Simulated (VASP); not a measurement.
Set up this calculation in VASP 6.6.1, as the native input.

| Property | Result |
| --- | --- |
| Task | single point |
| Functional | PBE |
| Potentials or basis | VASP PAW PBE potentials, release 64 (Co, W_sv) |
| Cutoff | 520 eV |
| k mesh | 12 × 12 × 8 |
| Occupations | gaussian, width 0.1 eV |
| Spin | no spin polarisation |
| Dipole correction | no |
| Further INCAR settings | ALGO = Fast; EDIFF = 1e-06; NBANDS = 46 |

The structure of CoW2 lies in POSCAR:

```
CoW2
1.0
    4.7671621830      0.0000000000      0.0000000000
   -2.3835810915      4.1284835544      0.0000000000
    0.0000000000      0.0000000000      4.3917244091
Co W
2 4
Direct
    0.6666666667      0.3333333333      0.0000000000
    0.3333333333      0.6666666667      0.0000000000
    0.0000000000      0.0000000000      0.0000000000
    0.3406914552      0.0000000000      0.5000000000
    0.0000000000      0.3406914552      0.5000000000
    0.6593085448      0.6593085448      0.5000000000
```

The input as run:

INCAR

```
SYSTEM = CoW2
  PREC = Accurate
  ENCUT = 520
  EDIFF = 1E-6
  ISMEAR = 0
  SIGMA = 0.1
  LREAL = .False.
  LASPH = .True.
  NELM = 100
  ALGO = Fast
  ISIF = 2
  LWAVE = .False.
  LCHARG = .False.
  GGA = PE
  NBANDS = 46
```

KPOINTS

```
Automatic mesh
0
Gamma
  12 12 8
  0 0 0
```

Potentials or basis: VASP PAW PBE potentials, release 64 (Co, W_sv).

Launch:

```console
$ cat potpaw_PBE.64/Co/POTCAR potpaw_PBE.64/W_sv/POTCAR > POTCAR
$ mpirun -np 1 vasp_std > vasp.out
```

Results of the run:

The pressure is 0.4 GPa, the largest force is 0.008 eV/Å and the band gap on the k mesh is zero (bands 37 and 38 overlap by 0.65 eV).

Caveat: spin-orbit coupling is left out, which moves the levels of the heavy elements; the run has no spin polarisation.

It took 19 min on 1 thread of AMD EPYC 7R13, on a shared host, peak memory 0.39 GiB.
